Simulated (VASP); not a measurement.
Write the native input for VASP 6.6.1 that does the following.

- Task: single point
- Functional: HSE06
- Potentials or basis: VASP PAW PBE potentials, release 64 (Hf_pv, Mo_sv, C)
- Cutoff: 520 eV
- k mesh: 5 × 5 × 4
- Occupations: fermi-dirac, width 0.05 eV
- Spin: no spin polarisation
- Dipole correction: no
- Grid for exact exchange (PRECFOCK): Normal
- Further INCAR settings: ALGO = Normal; EDIFF = 1e-06; NBANDS = 24
- Share of exact exchange: 0.25
- Screening parameter: 0.2079 1/Å

HfMoC2:

```
CELL_PARAMETERS angstrom
3.19142 0.00000 0.00000
0.00000 3.19142 0.00000
0.00000 0.00000 4.48516
ATOMIC_POSITIONS crystal
Hf 0.00000 0.00000 0.00000
Mo 0.50000 0.50000 0.50000
C 0.50000 0.50000 0.00000
C 0.00000 0.00000 0.50000
```

One way to write it, as run:

POSCAR

```
HfMoC2
1.0
    3.1914230000      0.0000000000      0.0000000000
    0.0000000000      3.1914230000      0.0000000000
    0.0000000000      0.0000000000      4.4851640000
Hf Mo C
1 1 2
Direct
    0.0000000000      0.0000000000      0.0000000000
    0.5000000000      0.5000000000      0.5000000000
    0.5000000000      0.5000000000      0.0000000000
    0.0000000000      0.0000000000      0.5000000000
```

INCAR.step1

```
ALGO = Normal
EDIFF = 1E-5
ENCUT = 520
GGA = PE
ISIF = 2
ISMEAR = -1
LASPH = True
LCHARG = False
LREAL = False
LWAVE = True
NBANDS = 24
NELM = 60
PREC = Accurate
SIGMA = 0.05
```

INCAR.step2

```
ALGO = Normal
EDIFF = 1E-6
ENCUT = 520
GGA = PE
HFSCREEN = 0.2079
ISIF = 2
ISMEAR = -1
ISTART = 1
LASPH = True
LCHARG = False
LHFCALC = True
LREAL = False
LWAVE = False
NBANDS = 24
NELM = 60
PREC = Accurate
PRECFOCK = Normal
SIGMA = 0.05
```

KPOINTS

```
k-points
0
Gamma
  5 5 4
```

Potentials or basis: VASP PAW PBE potentials, release 64 (Hf_pv, Mo_sv, C).

Run with:

```bash
$ cat potpaw_PBE.64/Hf_pv/POTCAR potpaw_PBE.64/Mo_sv/POTCAR potpaw_PBE.64/C/POTCAR > POTCAR
$ cp INCAR.step1 INCAR
$ mpirun -np 1 vasp_std > vasp.out
$ cp INCAR.step2 INCAR
$ mpirun -np 1 vasp_std > vasp.out
```

It gave:

```
Pressure               : -8.3 GPa
Band gap on the k mesh : zero (bands 16 and 17 overlap by 2.34 eV)
```

Caveat: the k points lie up to 0.39 Å⁻¹ apart, too coarse for converged energies and pressures of a metal; the PAW data sets were made with another functional, which shifts forces and pressure a little; spin-orbit coupling is left out, which moves the levels of the heavy elements.

Run time: 66 min on 1 thread of Intel(R) Xeon(R) Platinum 8259CL CPU @ 2.50GHz (Skylake/Cascade Lake), with other jobs on the host, peak memory 0.29 GiB.
